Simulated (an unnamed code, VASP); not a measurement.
CsCl: VASP beside the unnamed code

File INCAR:

```
PREC = Accurate
ENCUT = 500
EDIFF = 1E-6
ISMEAR = 0
SIGMA = 0.01
LREAL = F
LASPH = T
NELM = 120
ALGO = Normal
ISIF = 2
LWAVE = F
LCHARG = F
GGA = CA
NBANDS = 15
GGA_COMPAT = F
```

File KPOINTS:

```
Automatic mesh
0
Gamma
  6 6 6
```

Contents of POSCAR:

```
CsCl
1.0
    0.0000000000      3.9056403016      3.9056403016
    3.9056403016      0.0000000000      3.9056403016
    3.9056403016      3.9056403016      0.0000000000
Cs Cl
1 1
Direct
    0.0000000000      0.0000000000      0.0000000000
    0.2500000000      0.2500000000      0.2500000000
```

Input for the unnamed code:

```yaml
crystal:
  lattice:
    - [0.0, 3.9056403016, 3.9056403016]
    - [3.9056403016, 0.0, 3.9056403016]
    - [3.9056403016, 3.9056403016, 0.0]
  atoms:
    - { symbol: Cs, position: [0.0, 0.0, 0.0] }
    - { symbol: Cl, position: [0.25, 0.25, 0.25] }
kpoints:
  mp_grid: { grid: [6, 6, 6] }
hamiltonian:
  xc: lda
scf:
  occupations: { method: fixed }
output:
  optics:
    e_range: [0, 15]
    de: 0.1
    sigma: 0.05
    scissors: 0
    scheme: fermi_dirac
    bands: scf
    kdotp_interpolation: "off"
```

Alike in both runs: task single point; functional LDA; k mesh 6 × 6 × 6; no spin polarisation.

```csv
,VASP,unnamed code
version,VASP 6.6.1,unnamed code
potentials or method,"VASP PAW LDA potentials, release 64 (Cs_sv, Cl)","plane waves, PAW"
plane-wave cutoff (eV),500,420
occupations,"gaussian, width 0.01 eV",fixed
valence electrons in the cell,16,16
```

```tsv
	VASP	unnamed code	unnamed code less VASP
gap on the k mesh at the Fermi level (eV)	4.10	4.10	-0.006
```

LDA's correlation is that of Perdew and Zunger in VASP and of Perdew and Wang (1992) in the unnamed code.

Neither program's run includes spin-orbit coupling.

Run times:

|  | VASP | unnamed code |
| --- | --- | --- |
| wall time | not given | 1.4 s |
| run on | 1 core | 4 threads |
| processor | Intel Xeon 8259CL | Arm Neoverse V1 |
| launch command | `mpirun -np 1 vasp_std > vasp.out` | `dft run input.yaml --threads 4 --pin off --max-ram 3686MiB --backend cpu --events-out ev --progress --plain --runs-dir out` |

Each run was timed once on a host shared with other jobs, which can slow it. A time includes anything else that the run computed. The unnamed code was a development build.
